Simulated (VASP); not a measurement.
A run of VASP 6.6.1:

Contents of INCAR:

```
PREC = Accurate ; ENCUT = 520
EDIFF = 1E-6 ; ISMEAR = -1
SIGMA = 0.02 ; LREAL = F
LASPH = T ; NELM = 100
ALGO = Normal ; ISIF = 2
LWAVE = F ; LCHARG = F
GGA = PE ; NBANDS = 21
```

The input KPOINTS:

```
regular mesh
0
Gamma
  6 6 4
```

The input POSCAR:

```
Mg3BiSb
1.0
    4.5587460868      0.0000000000      0.0000000000
   -2.2793730434      3.9479899206      0.0000000000
    0.0000000000      0.0000000000      7.1995183497
Mg Sb Bi
3 1 1
Direct
    0.0000000000      0.0000000000      0.0056903619
    0.3333333333      0.6666666667      0.3652097294
    0.6666666667      0.3333333333      0.6252014709
    0.6666666667      0.3333333333      0.2248053947
    0.3333333333      0.6666666667      0.7790930431
```

Potentials or basis: VASP PAW PBE potentials, release 64 (Mg, Sb, Bi_d).

Launch:

```bash
$ cat potpaw_PBE.64/Mg/POTCAR potpaw_PBE.64/Sb/POTCAR potpaw_PBE.64/Bi_d/POTCAR > POTCAR
$ mpirun -np 1 vasp_std > vasp.out
```

Hardware: 1 thread of Oxide Virtual Turin-like Processor, on a shared host.

**Question.** Estimate the wall time of this run.

**Answer.** It took 62 s on 1 thread of Oxide Virtual Turin-like Processor, with other jobs on the host, peak memory 0.25 GiB. Counts: scf iterations 13, k points 24.
